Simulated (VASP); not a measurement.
# InSb (rocksalt type) (Fm-3m) in VASP: notebook, part 2 of 2

VASP 6.6.1.

## Step 5: Single point, PBEsol (24.19 Å³/atom)

This run uses another cell than the first one, of 24.19 Å³/atom.

File INCAR:

```
PREC = Accurate ; ENCUT = 520
EDIFF = 1E-6 ; ISMEAR = -1
SIGMA = 0.1 ; LREAL = F
LASPH = T ; NELM = 80
ALGO = Normal ; ISIF = 2
LWAVE = F ; LCHARG = F
GGA = PS ; NBANDS = 16
```

File KPOINTS:

```
Automatic mesh
0
Gamma
  12 12 12
```

File POSCAR:

```
InSb
1.0
    0.0000000000      2.8920853889      2.8920853889
    2.8920853889      0.0000000000      2.8920853889
    2.8920853889      2.8920853889      0.0000000000
In Sb
1 1
Direct
    0.0000000000      0.0000000000      0.0000000000
    0.5000000000      0.5000000000      0.5000000000
```

Potentials or basis: VASP PAW PBE potentials, release 64 (In_d, Sb).

On the command line:

```bash
$ cat potpaw_PBE.64/In_d/POTCAR potpaw_PBE.64/Sb/POTCAR > POTCAR
$ mpirun -np 1 vasp_std > vasp.out
```

OUTCAR:

```text
PREC = Accurate
   ENCUT = 520
   EDIFF = 1E-6
   ISMEAR = -1
   LREAL = F
   LASPH = T
   NELM = 80
   ISIF = 2
   GGA = PS

 ion  position               nearest neighbor table
   1  0.000  0.000  0.000-   2 2.89   2 2.89   2 2.89   2 2.89   2 2.89   2 2.89
   2  0.500  0.500  0.500-   1 2.89   1 2.89   1 2.89   1 2.89   1 2.89   1 2.89

  LATTYP: Found a face centered cubic cell.
 ALAT       =     5.7841707778

  Lattice vectors:

 A1 = (   0.0000000000,   2.8920853889,   2.8920853889)
 A2 = (   2.8920853889,   0.0000000000,   2.8920853889)
 A3 = (   2.8920853889,   2.8920853889,   0.0000000000)

Analysis of symmetry for initial positions (statically):
=====================================================================
 Subroutine PRICEL returns:
 Original cell was already a primitive cell.

 Routine SETGRP: Setting up the symmetry group for a
 face centered cubic supercell.

 Subroutine GETGRP returns: Found 48 space group operations
 (whereof 48 operations were pure point group operations)
 out of a pool of 48 trial point group operations.

The static configuration has the point symmetry O_h .
[... 158 lines left out ...]
  energy without entropy =       -7.33621424  energy(sigma->0) =       -7.35394397

 E-fermi :   8.7287     XC(G=0): -10.6866

 val. band max:        8.7214271781   @ k =   0.3333   0.0833   0.0000
 cond. band min:       8.7818278493   @ k =   0.2500   0.0000   0.0000
 fundamental gap:      0.0604006712
 Fermi energy:         8.7287268467

 k-point     1 :       0.0000    0.0000    0.0000
  band No.  band energies     occupation
      1      -5.8859      2.00000
      2      -5.8859      2.00000
      3      -5.8433      2.00000
      4      -5.8433      2.00000
      5      -5.8433      2.00000
      6      -3.5191      2.00000
[... 433 lines left out ...]
      3      -5.8437      2.00000
      4      -5.8040      2.00000
      5      -5.7886      2.00000
      6      -0.8544      2.00000
[... 8 lines left out ...]
     15      18.4505      0.00000
     16      18.6314      0.00000

 [... further k-points ...]

------------------------ aborting loop because EDIFF is reached ----------------------------------------

  FORCE on cell =-STRESS in cart. coord.  units (eV):
  Direction    XX          YY          ZZ          XY          YZ          ZX
  --------------------------------------------------------------------------------------
  -------------------------------------------------------------------------------------
  Total        3.0304522      3.0304522      3.0304522      0.0000000      0.0000000     -0.0000000
  in kB      100.3586225    100.3586225    100.3586225      0.0000000      0.0000000     -0.0000000
  external PRESSURE =     100.3586225 kB  Pullay stress =       0.0000000 kB

 VOLUME and BASIS-vectors are now :
 -----------------------------------------------------------------------------
  energy-cutoff  :      520.00
  volume of cell :       48.38
      direct lattice vectors                 reciprocal lattice vectors
     0.000000000  2.892085389  2.892085389    -0.172885628  0.172885628  0.172885628
     2.892085389  0.000000000  2.892085389     0.172885628 -0.172885628  0.172885628
     2.892085389  2.892085389  0.000000000     0.172885628  0.172885628 -0.172885628

 POSITION                                       TOTAL-FORCE (eV/Angst)
 -----------------------------------------------------------------------------------
      0.00000      0.00000      0.00000         0.000000     -0.000000      0.000000
      2.89209      2.89209      2.89209        -0.000000      0.000000      0.000000
 -----------------------------------------------------------------------------------
    total drift:                               -0.000000      0.000000      0.000000

  FREE ENERGIE OF THE ION-ELECTRON SYSTEM (eV)
  ---------------------------------------------------
  free  energy   TOTEN  =        -7.3716737016 eV

  energy  without entropy=       -7.3362142362  energy(sigma->0) =       -7.35394397
```

OSZICAR:

```text
N       E                     dE             d eps       ncg     rms          rms(c)
DAV:   1     0.109049708896E+03    0.10905E+03   -0.80712E+03  2328   0.123E+03
DAV:   2    -0.134650836066E+01   -0.11040E+03   -0.10679E+03  2616   0.293E+02
DAV:   3    -0.731664985606E+01   -0.59701E+01   -0.59174E+01  2968   0.677E+01
DAV:   4    -0.746485384289E+01   -0.14820E+00   -0.14817E+00  2880   0.113E+01
DAV:   5    -0.747154915150E+01   -0.66953E-02   -0.66952E-02  3336   0.202E+00    0.445E+00
DAV:   6    -0.738430954673E+01    0.87240E-01   -0.14857E-01  3016   0.770E+00    0.243E+00
DAV:   7    -0.737306736871E+01    0.11242E-01   -0.35806E-02  3648   0.282E+00    0.690E-01
DAV:   8    -0.737170935280E+01    0.13580E-02   -0.32212E-03  3008   0.830E-01    0.223E-01
DAV:   9    -0.737167362776E+01    0.35725E-04   -0.16003E-04  3136   0.125E-01    0.624E-02
DAV:  10    -0.737167370162E+01   -0.73858E-07   -0.79696E-06  3008   0.233E-02
   1 F= -.73716737E+01 E0= -.73539440E+01  d E =-.354595E-01
```

stdout:

```text
POSCAR found type information on POSCAR InSb
 POSCAR found :  2 types and       2 ions
 scaLAPACK will be used
 -----------------------------------------------------------------------------
|                                                                             |
|                                                                             |
|     You enforced a specific xc type in the INCAR file but a different       |
|     I HOPE YOU KNOW WHAT YOU ARE DOING!                                     |
|                                                                             |
 -----------------------------------------------------------------------------

 LDA part: xc-table for (Slater+PW92), standard interpolation
 POSCAR, INCAR and KPOINTS ok, starting setup
 FFT: planning ... GRIDC
 FFT: planning ... GRID_SOFT
 FFT: planning ... GRID
 WAVECAR not read
 entering main loop
```

Run time: 70 s. Hardware: 1 thread of Intel Xeon Platinum 8375C at 2.90GHz (Ice Lake), shared host; peak memory 0.21 GiB.

What came out:

* Free energy: -7.3717 eV
* Pressure: 10.0 GPa
* Band gap on the k mesh: zero (bands 9 and 10 overlap by 3.46 eV)

Caveat: the cell stands under pressure; the PAW data sets were made with another functional, which shifts forces and pressure a little; spin-orbit coupling is left out, which moves the levels of the heavy elements.

## Step 6: Single point, PBEsol (25.84 Å³/atom)

This run uses another cell than the first one, of 25.84 Å³/atom.

File INCAR:

```
PREC = Accurate ; ENCUT = 520
EDIFF = 1E-6 ; ISMEAR = -1
SIGMA = 0.1 ; LREAL = False
LASPH = True ; NELM = 60
ALGO = Normal ; ISIF = 2
LWAVE = False ; LCHARG = True
GGA = PS ; LELF = True
LVHAR = True ; NBANDS = 16
```

File KPOINTS:

```
regular mesh
0
Gamma
  12 12 12
```

File POSCAR:

```
InSb
1.0
    0.0000000000      2.9563748917      2.9563748917
    2.9563748917      0.0000000000      2.9563748917
    2.9563748917      2.9563748917      0.0000000000
In Sb
1 1
Direct
    0.0000000000      0.0000000000      0.0000000000
    0.5000000000      0.5000000000      0.5000000000
```

Potentials or basis: VASP PAW PBE potentials, release 64 (In_d, Sb).

On the command line:

```bash
$ cat potpaw_PBE.64/In_d/POTCAR potpaw_PBE.64/Sb/POTCAR > POTCAR
$ mpirun -np 1 vasp_std > vasp.out
```

OUTCAR:

```text
PREC = Accurate
   ENCUT = 520
   EDIFF = 1E-6
   ISMEAR = -1
   LREAL = False
   LASPH = True
   NELM = 60
   ISIF = 2
   GGA = PS

 ion  position               nearest neighbor table
   1  0.000  0.000  0.000-   2 2.96   2 2.96   2 2.96   2 2.96   2 2.96   2 2.96
   2  0.500  0.500  0.500-   1 2.96   1 2.96   1 2.96   1 2.96   1 2.96   1 2.96

  LATTYP: Found a face centered cubic cell.
 ALAT       =     5.9127497834

  Lattice vectors:

[... 641 lines left out ...]

------------------------ aborting loop because EDIFF is reached ----------------------------------------

  FORCE on cell =-STRESS in cart. coord.  units (eV):
  Direction    XX          YY          ZZ          XY          YZ          ZX
  --------------------------------------------------------------------------------------
  -------------------------------------------------------------------------------------
  Total        1.3531807      1.3531807      1.3531807     -0.0000000     -0.0000000      0.0000000
  in kB       41.9525007     41.9525007     41.9525007     -0.0000000     -0.0000000      0.0000000
  external PRESSURE =      41.9525007 kB  Pullay stress =       0.0000000 kB

 VOLUME and BASIS-vectors are now :
 -----------------------------------------------------------------------------
  energy-cutoff  :      520.00
  volume of cell :       51.68
      direct lattice vectors                 reciprocal lattice vectors
     0.000000000  2.956374892  2.956374892    -0.169126047  0.169126047  0.169126047
     2.956374892  0.000000000  2.956374892     0.169126047 -0.169126047  0.169126047
     2.956374892  2.956374892  0.000000000     0.169126047  0.169126047 -0.169126047

 POSITION                                       TOTAL-FORCE (eV/Angst)
 -----------------------------------------------------------------------------------
      0.00000      0.00000      0.00000         0.000000     -0.000000     -0.000000
      2.95637      2.95637      2.95637        -0.000000      0.000000      0.000000
 -----------------------------------------------------------------------------------
    total drift:                                0.000000     -0.000000     -0.000000

  FREE ENERGIE OF THE ION-ELECTRON SYSTEM (eV)
  ---------------------------------------------------
  free  energy   TOTEN  =        -7.5146957778 eV

  energy  without entropy=       -7.4776236103  energy(sigma->0) =       -7.49615969
```

OSZICAR:

```text
N       E                     dE             d eps       ncg     rms          rms(c)
DAV:   1     0.112683230486E+03    0.11268E+03   -0.81224E+03  2312   0.121E+03
DAV:   2    -0.102787713319E+01   -0.11371E+03   -0.11014E+03  2640   0.302E+02
DAV:   3    -0.743313138691E+01   -0.64053E+01   -0.63111E+01  2968   0.694E+01
DAV:   4    -0.759486614211E+01   -0.16173E+00   -0.16169E+00  2912   0.117E+01
DAV:   5    -0.760187589361E+01   -0.70098E-02   -0.70096E-02  3328   0.204E+00    0.390E+00
DAV:   6    -0.752418307807E+01    0.77693E-01   -0.14087E-01  2976   0.704E+00    0.213E+00
DAV:   7    -0.751573085819E+01    0.84522E-02   -0.31498E-02  3496   0.250E+00    0.616E-01
DAV:   8    -0.751469935857E+01    0.10315E-02   -0.28372E-03  2960   0.747E-01    0.180E-01
DAV:   9    -0.751469616992E+01    0.31887E-05   -0.15294E-04  3192   0.133E-01    0.598E-02
DAV:  10    -0.751469577779E+01    0.39213E-06   -0.85207E-06  2920   0.239E-02
   1 F= -.75146958E+01 E0= -.74961597E+01  d E =-.370722E-01
```

It took 53 s on 1 thread of Intel Xeon Platinum 8375C at 2.90GHz (Ice Lake), shared host; peak memory 0.21 GiB.

Results:

| Property | Result |
| --- | --- |
| Free energy | -7.5147 eV |
| Pressure | 4.2 GPa |
| Band gap on the k mesh | zero (bands 9 and 10 overlap by 3.16 eV) |

Levels at points of the mesh, in eV from the Fermi level:
```csv
k point,band 7,band 8,band 9,band 10,band 11,band 12
"(0.00, 0.00, 0.00)",-0.06,-0.06,-0.06,0.35,6.25,6.25
"(0.50, 0.00, 0.00)",-6.99,0.41,0.41,2.29,2.45,2.45
"(0.50, 0.50, 0.00)",-5.07,-3.28,-2.45,-2.45,3.01,9.03
```

Caveat: the cell stands under pressure; the PAW data sets were made with another functional, which shifts forces and pressure a little; spin-orbit coupling is left out, which moves the levels of the heavy elements.

## Step 7: Overview

| cell | gap on the mesh (eV) | pressure (GPa) |
| --- | --- | --- |
| a = 3.497 Å, angles 60.0°, 2 atoms | none | 143.6 |
| a = 3.678 Å, angles 60.0°, 2 atoms | none | 74.9 |
| a = 3.962 Å, angles 60.0°, 2 atoms | none | 22.0 |
| a = 4.090 Å, angles 60.0°, 2 atoms | none | 10.0 |
| a = 4.181 Å, angles 60.0°, 2 atoms | none | 4.2 |

Alike in all rows: task single point; level PBEsol; potentials or basis VASP PAW PBE potentials, release 64 (In_d, Sb); no spin polarisation; k mesh 12 × 12 × 12; cutoff (eV) 520; smearing fermi-dirac 0.1 eV.

Caveats: the cell stands under pressure; the PAW data sets were made with another functional, which shifts forces and pressure a little; spin-orbit coupling is left out, which moves the levels of the heavy elements.

Total energies depend on the potentials used, so only differences within one code and one set of settings carry meaning.

The gap in the log of VASP goes by the Fermi energy; the results here count the filled bands.